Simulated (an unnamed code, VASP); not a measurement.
# One calculation of Cs2Ta, two programs

```xyz
6
Lattice="0.0000 4.8987 4.8987 4.8987 0.0000 4.8987 4.8987 4.8987 0.0000" Properties=species:S:1:pos:R:3 pbc="T T T"
Cs    6.1234    6.1234    6.1234
Cs    6.1234    3.6740    3.6740
Cs    3.6740    3.6740    6.1234
Cs    3.6740    6.1234    3.6740
Ta    0.0000    0.0000    0.0000
Ta    2.4494    2.4494    2.4494
```

Alike in both runs: functional PBE; k mesh 8 × 8 × 8; occupations gaussian, width 0.1 eV; no spin polarisation.

The unnamed code relaxed the structure, and its values are those at the end. VASP's run is a single point on that final structure, the one shown.

|  | VASP | unnamed code |
| --- | --- | --- |
| version | VASP 6.6.1 | unnamed code |
| potentials or method | VASP PAW PBE potentials, release 64 (Cs_sv, Ta_pv) | scalar-relativistic, plane waves, PAW |
| plane-wave cutoff (eV) | 520 | 420 |
| valence electrons in the cell | 58 | 62 |

```csv
,VASP,unnamed code,unnamed code less VASP
gap on the k mesh at the Fermi level (eV),none,none,-
pressure (GPa),0.2,0.0,-0.20
```

A gap of «none» marks a metal or a gap that the smearing closes. VASP's potentials hold 58 valence electrons a cell and the unnamed code's 62, so a difference there can come from the potentials and not from the codes.

Neither program's run includes spin-orbit coupling.

Cost of the runs:

|  | unnamed code | VASP |
| --- | --- | --- |
| wall time | 99 s | not given |
| run on | 1 thread | 1 core |
| processor | Arm Neoverse V1 | Intel Xeon 8259CL |
| launch command | `dft run input.yaml --threads 1 --pin off --max-ram 2560MiB --backend cpu --events-out ev --progress --plain --runs-dir out` | `mpirun -np 1 vasp_std > vasp.out` |

Each time is that of a single run on a host shared with other jobs, which can slow it. The unnamed code's time covers its whole relaxation, of 5 steps. The unnamed code was a development build. These times show the scale of the cost.
